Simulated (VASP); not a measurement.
# TiC (rocksalt type) (Fm-3m) in VASP: single point with PBE

Aim: the single point of TiC (rocksalt type) with PBE.

Everything below comes from runs of VASP 6.6.1. Logs are shortened: lines on timing, memory, paths and dates and some standing lists are left out, and cuts for length are marked.

## Step 1: The cell of the first run

The structure is cubic, space group Fm-3m (No. 225). The conventional cell has a = 4.333 Å, b = 4.333 Å, c = 4.333 Å, α = 90.00°, β = 90.00°, γ = 90.00°. Within 2.9 Å of Ti (site symmetry m-3m) lie 6 C at 2.17 Å. Within 2.9 Å of C (site symmetry m-3m) lie 6 Ti at 2.17 Å.

## Step 2: Single point, PBE

INCAR

```
SYSTEM = TiC
PREC = Accurate ; ENCUT = 520
EDIFF = 1E-7 ; ISMEAR = -1
SIGMA = 0.05 ; LREAL = .False.
LASPH = .True. ; NELM = 60
ALGO = Normal ; ISIF = 2
LWAVE = .False. ; LCHARG = .True.
GGA = PE ; LELF = .True.
LVHAR = .True. ; NBANDS = 24
```

KPOINTS

```
Automatic mesh
0
Gamma
  13 13 10
  0 0 0
```

POSCAR

```
TiC
1.0
    2.1663639410      2.1663639410      0.0000000000
   -2.1663639410      2.1663639410      0.0000000000
    0.0000000000      0.0000000000      4.3327278821
Ti C
2 2
Direct
    0.0000000000      0.0000000000      0.0000000000
    0.5000000000      0.5000000000      0.5000000000
    0.5000000000      0.5000000000      0.0000000000
    0.0000000000      0.0000000000      0.5000000000
```

Potentials or basis: VASP PAW PBE potentials, release 64 (Ti_sv, C).

The run is started by

```
cat potpaw_PBE.64/Ti_sv/POTCAR potpaw_PBE.64/C/POTCAR > POTCAR
mpirun -np 1 vasp_std > vasp.out
```

OUTCAR:

```text
SYSTEM = TiC
   PREC = Accurate
   ENCUT = 520
   EDIFF = 1E-7
   ISMEAR = -1
   LREAL = .False.
   LASPH = .True.
   NELM = 60
   ISIF = 2
   GGA = PE

 ion  position               nearest neighbor table
   1  0.000  0.000  0.000-   3 2.17   3 2.17   3 2.17   3 2.17   4 2.17   4 2.17
   2  0.500  0.500  0.500-   4 2.17   4 2.17   4 2.17   4 2.17   3 2.17   3 2.17
   3  0.500  0.500  0.000-   1 2.17   1 2.17   1 2.17   1 2.17   2 2.17   2 2.17
   4  0.000  0.000  0.500-   2 2.17   2 2.17   2 2.17   2 2.17   1 2.17   1 2.17

  LATTYP: Found a simple tetragonal cell.
 ALAT       =     3.0637012664
 C/A-ratio  =     1.4142135624

  Lattice vectors:

 A1 = (   2.1663639410,   2.1663639410,   0.0000000000)
 A2 = (  -2.1663639410,   2.1663639410,   0.0000000000)
 A3 = (   0.0000000000,   0.0000000000,   4.3327278821)

Analysis of symmetry for initial positions (statically):
=====================================================================
 Subroutine PRICEL returns following result:

  LATTYP: Found a face centered cubic cell.
 ALAT       =     4.3327278821

  Lattice vectors:

 A1 = (   0.0000000000,  -2.1663639410,  -2.1663639411)
 A2 = (   2.1663639410,   0.0000000000,  -2.1663639411)
 A3 = (   2.1663639410,  -2.1663639410,  -0.0000000000)

   2 primitive cells build up your supercell.

 Routine SETGRP: Setting up the symmetry group for a
 simple tetragonal supercell.

 Subroutine GETGRP returns: Found 16 space group operations
 (whereof 16 operations were pure point group operations)
 out of a pool of 16 trial point group operations.

The static configuration has the point symmetry D_4h.

Analysis of symmetry for dynamics (positions and initial velocities):
=====================================================================
 Subroutine PRICEL returns following result:

  LATTYP: Found a face centered cubic cell.
 ALAT       =     4.3327278821

  Lattice vectors:

 A1 = (   0.0000000000,  -2.1663639410,  -2.1663639411)
 A2 = (   2.1663639410,   0.0000000000,  -2.1663639411)
 A3 = (   2.1663639410,  -2.1663639410,  -0.0000000000)

   2 primitive cells build up your supercell.

 Routine SETGRP: Setting up the symmetry group for a
 simple tetragonal supercell.

 Subroutine GETGRP returns: Found 16 space group operations
 (whereof 16 operations were pure point group operations)
 out of a pool of 16 trial point group operations.

[... 97 lines left out ...]
   LASPH  =      T    aspherical Exc in radial PAW
   ENCUT  =  520.0 eV  38.22 Ry    6.18 a.u.   5.70  5.70  8.06*2*pi/ulx,y,z
   NELM   =     60;   NELMIN=  2; NELMDL= -5     # of ELM steps
   EDIFF  = 0.1E-06   stopping-criterion for ELM
   LREAL  =      F    real-space projection
   EDIFFG = 0.1E-05   stopping-criterion for IOM
   NSW    =      0    number of steps for IOM
   IBRION =     -1    ionic relax: 0-MD 1-quasi-New 2-CG
   NFREE  =      0    steps in history (QN), initial steepest desc. (CG)
   ISIF   =      2    stress and relaxation
   ISYM   =      2    0-nonsym 1-usesym 2-fastsym
   POTIM  = 0.5000    time-step for ionic-motion
   TEBEG  =    0.0;   TEEND  =   0.0 temperature during run
   PSTRESS=    0.0 pullay stress
   NELECT =      32.0000    total number of electrons
   NUPDOWN=      -1.0000    fix difference up-down
   EMIN   =  10.00;   EMAX   =-10.00  energy-range for DOS
   EFERMI =   0.00;   METHOD = LEGACY
   ISMEAR =    -1;   SIGMA  =   0.05  broadening in eV -4-tet -1-fermi 0-gaus
   EFERMI_NEDOS =   21; number of points for ismear=-14 and -15
   IALGO  =     38    algorithm
   IMIX   =      4    mixing-type and parameters
     AMIX     =   0.40;   BMIX     =  1.00
     AMIX_MAG =   1.60;   BMIX_MAG =  1.00
  volume/ion in A,a.u.               =      10.17        68.61
  Fermi-wavevector in a.u.,A,eV,Ry     =   1.511379  2.856092 31.079336  2.284267
  Thomas-Fermi vector in A             =   2.621444
   LORBIT       =      0    0 simple, 1 ext, 2 COOP (PROOUT), +10 PAW based schemes
   GGA     = PE    functional components
   LHFCALC =     F    Hartree Fock is set to
   AEXX    =    0.0000 exact exchange contribution
   IVDW    =     0    specifies the selected vdW correction
   LEPSILON=     F    determine dielectric tensor
   LRPA    =     F    only Hartree local field effects (RPA)
 non-spin polarized calculation
  energy-cutoff  :      520.00
  volume of cell :       40.67
 maximum number of plane-waves:      1120
 NGX is ok and might be reduce to    24

 number of electron      32.0000017 magnetization

 Free energy of the ion-electron system (eV)
  ---------------------------------------------------
  ext. energy  EPLUGINS =         0.00000000
  ---------------------------------------------------
  free energy    TOTEN  =       -37.42099281 eV

  energy without entropy =      -37.41607337  energy(sigma->0) =      -37.41853309

 E-fermi :   9.4215     XC(G=0): -12.6932

 val. band max:        9.3998058278   @ k =   0.0769   0.0769   0.1000
 cond. band min:       9.4480828443   @ k =   0.0769   0.0000   0.3000
 fundamental gap:      0.0482770165
 Fermi energy:         9.4214593916

 k-point     1 :       0.0000    0.0000    0.0000
  band No.  band energies     occupation
      1     -47.1899      2.00000
      2     -47.0934      2.00000
      3     -23.6473      2.00000
      4     -23.3818      2.00000
      5     -23.3818      2.00000
      6     -23.2145      2.00000
[... 637 lines left out ...]
     23      13.3012      0.00000
     24      13.7454      0.00000

 [... further k-points ...]

------------------------ aborting loop because EDIFF is reached ----------------------------------------

  FORCE on cell =-STRESS in cart. coord.  units (eV):
  Direction    XX          YY          ZZ          XY          YZ          ZX
  --------------------------------------------------------------------------------------
  -------------------------------------------------------------------------------------
  Total        0.0719795      0.0719795      0.0454382      0.0000000      0.0000000      0.0000000
  in kB        2.8357323      2.8357323      1.7901025      0.0000000      0.0000000      0.0000000
  external PRESSURE =       2.4871890 kB  Pullay stress =       0.0000000 kB

 VOLUME and BASIS-vectors are now :
 -----------------------------------------------------------------------------
  energy-cutoff  :      520.00
  volume of cell :       40.67
      direct lattice vectors                 reciprocal lattice vectors
     2.166363941  2.166363941  0.000000000     0.230801478  0.230801478  0.000000000
    -2.166363941  2.166363941  0.000000000    -0.230801478  0.230801478  0.000000000
     0.000000000  0.000000000  4.332727882     0.000000000  0.000000000  0.230801478

 POSITION                                       TOTAL-FORCE (eV/Angst)
 -----------------------------------------------------------------------------------
      0.00000      0.00000      0.00000        -0.000000      0.000000     -0.000000
      0.00000      2.16636      2.16636         0.000000     -0.000000      0.000000
      0.00000      2.16636      0.00000         0.000000     -0.000000     -0.000000
      0.00000      0.00000      2.16636        -0.000000      0.000000     -0.000000
 -----------------------------------------------------------------------------------
    total drift:                               -0.000000      0.000000     -0.000000

  FREE ENERGIE OF THE ION-ELECTRON SYSTEM (eV)
  ---------------------------------------------------
  free  energy   TOTEN  =       -37.4209928067 eV

  energy  without entropy=      -37.4160733743  energy(sigma->0) =      -37.41853309
```

stdout:

```text
POSCAR found type information on POSCAR TiC
 POSCAR found :  2 types and       4 ions
 scaLAPACK will be used
 LDA part: xc-table for (Slater+PW92), standard interpolation
 POSCAR, INCAR and KPOINTS ok, starting setup
 FFT: planning ... GRIDC
 FFT: planning ... GRID_SOFT
 FFT: planning ... GRID
 WAVECAR not read
 entering main loop
```

Wall time 2.3 min (1 thread of Intel Xeon 8481C, shared host); peak memory 0.26 GiB.

What came out:

| Item | Value |
| --- | --- |
| Free energy | -37.4210 eV |
| Pressure | 0.2 GPa |
| Band gap on the k mesh | zero (bands 16 and 17 overlap by 1.10 eV) |

The gap in the log of VASP goes by the Fermi energy; the results here count the filled bands.